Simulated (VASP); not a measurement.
Set up this calculation in VASP 6.6.1, as the native input.

- Task: single point
- Functional: PBE
- Potentials or basis: VASP PAW PBE potentials, release 64 (Si, C, H)
- Cutoff: 520 eV
- k mesh: 1 × 1 × 1
- Occupations: fermi-dirac, width 0.01 eV
- Spin: collinear spin
- Fixed moment: 1 μB
- Dipole correction: no
- Further INCAR settings: LREAL = Auto; ALGO = Normal; EDIFF = 1e-06; NBANDS = 90

The structure of Si16HC16 (a cell with a defect) lies in POSCAR:

```
Si16HC16
1.0
   -4.3797050000      4.3797050000     -4.3797050000
    4.3797050000      4.3797050000      4.3797050000
    4.3797050000     -4.3797050000     -4.3797050000
Si C H
16 16 1
Direct
   -0.0065400524     -0.0004818818      0.7486650357
   -0.0010628570      0.2521233736      0.4998658585
   -0.0230312316      0.5045702850      0.2589108171
   -0.0003838158      0.7514794946      0.0018888258
    0.2483703811      0.0031782963      0.4998167685
    0.2463244671      0.2398586206      0.2485364882
    0.2570304393      0.5046901561     -0.0206524184
    0.2482096397      0.7515156843      0.7506446210
    0.4974465175      0.0031035195      0.2506870897
    0.4976072589      0.2521748611      0.0012949502
    0.4967764952      0.5014693912      0.7468995058
    0.4988875963      0.7584319035      0.5012640121
    0.7463293761     -0.0005346250     -0.0041441147
    0.7475375625      0.2502987073      0.7498097475
    0.7447529000      0.5014524951      0.4989767576
    0.7483803133      0.7514300621      0.2505351388
   -0.0043955015     -0.0020220540     -0.0020197707
   -0.0008467465      0.2513983248      0.7494118896
   -0.0036257008      0.5029555644      0.5059894445
   -0.0003769660      0.7537358110      0.2532895480
    0.2452320419      0.0009756365      0.7490876669
    0.2482507383      0.2515014139      0.5002017259
    0.2401811309      0.4903362213      0.2415522278
    0.2509228361      0.7537231389      0.0017704389
    0.4972083736      0.0028190255      0.4995970048
    0.4980191588      0.2514927375      0.2506607180
    0.5039923922      0.5029759995     -0.0015691696
    0.4944384382      0.7493043481      0.7444278781
    0.7467373944      0.0008556512      0.2475883650
    0.7471164154      0.2512775404      0.0014213286
    0.7477612077      0.5008954941      0.7499164898
    0.7420464392      0.7492208950      0.4967798059
    0.0871146573      0.4102637050      0.0887684216
```

The input as run:

INCAR

```
PREC = Accurate
ENCUT = 520
EDIFF = 1E-6
ISMEAR = -1
SIGMA = 0.01
LREAL = Auto
LASPH = T
NELM = 200
ALGO = Normal
ISIF = 2
LWAVE = F
LCHARG = F
ISPIN = 2
MAGMOM = 0 0 0 0 0 0 0.01 0 0 0 0 0.01 0 0 0 0 0.01 0.02 0.01 0.02 0.01 0.01 0.08 0.02 0.02 0.02 0.02 0.02 0 0.01 0.01 0.02 0.09
LORBIT = 11
NUPDOWN = 1.0
GGA = PE
NBANDS = 90
GGA_COMPAT = F
```

KPOINTS

```
Automatic mesh
0
Gamma
  1 1 1
```

Potentials or basis: VASP PAW PBE potentials, release 64 (Si, C, H).

The run is started by

```bash
$ cat potpaw_PBE.64/Si/POTCAR potpaw_PBE.64/C/POTCAR potpaw_PBE.64/H/POTCAR > POTCAR
$ mpirun -np 1 vasp_gam > vasp.out
```

Results of the run:

| Quantity | Value |
| --- | --- |
| Pressure | 2.7 GPa |
| Largest force | 0.095 eV/Å |
| Net moment | 1.00 μB per cell |
| Valence electrons inside the program's atomic spheres | Si 1.66, 1.67, 1.68, 1.64 (each value once); C 2.55, 2.54, 2.57, 2.53, 2.56 (each value once); H 0.69 |

Caveat: the k points lie up to 1.01 Å⁻¹ apart, too coarse for converged energies, forces and pressures; the total moment is fixed, so each spin has its own Fermi level and the state may be an excited one.

Wall time 3.6 min on 1 thread of Intel(R) Xeon(R) Processor (Emerald Rapids) (shared host), peak memory 0.54 GiB.
